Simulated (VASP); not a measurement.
A run of VASP 6.6.1 is set up as follows.

The input INCAR:

```
SYSTEM = SnGeN
  PREC = Accurate
  ENCUT = 520
  EDIFF = 1E-6
  ISMEAR = 0
  SIGMA = 0.05
  LREAL = .False.
  LASPH = .True.
  NELM = 200
  ALGO = Normal
  ISIF = 2
  LWAVE = .False.
  LCHARG = .False.
  ISPIN = 2
  MAGMOM = 0 0 3
  LORBIT = 11
  LDIPOL = .True.
  IDIPOL = 3
  DIPOL = 0.5 0.5 0.286
  GGA = PE
  IVDW = 12
  NBANDS = 28
  GGA_COMPAT = .False.
  NELMDL = -8
```

File KPOINTS:

```
Automatic mesh
0
Gamma
  6 6 1
  0 0 0
```

File POSCAR:

```
SnGeN
1.0
    4.3384064002      0.0000000000      0.0000000000
   -2.1692032001      3.7571701546      0.0000000000
    0.0000000000      0.0000000000     16.2770937328
Ge Sn N
1 1 1
Direct
    0.3333333333      0.6666666666      0.2934856683
    0.6666666667      0.3333333333      0.2457441154
    1.2222222222      1.1111111111      0.3187366935
```

Potentials or basis: VASP PAW PBE potentials, release 64 (Ge_d, Sn_d, N).

Launch:

```bash
$ cat potpaw_PBE.64/Ge_d/POTCAR potpaw_PBE.64/Sn_d/POTCAR potpaw_PBE.64/N/POTCAR > POTCAR
$ mpirun -np 1 vasp_std > vasp.out
```

Problem. Estimate the largest force.

Solution. 1.784 eV/Å.

Problem. What does it give for the dispersion energy per atom?

Solution. -0.125 eV.

Problem. Estimate the net moment.

Solution. 0.00 μB per cell.

Forces on the atoms (eV/Å):
```
Ge  -0.950 -0.549  1.407
Sn   0.894  0.516 -1.420
N    0.056  0.032  0.014
```

Time and hardware: the PBE+D3(BJ) single point behind this (3 atoms in its input) needed 9.4 min of wall time on one MPI rank of virtual AMD Turin. The host was shared with other jobs, which can slow a run.
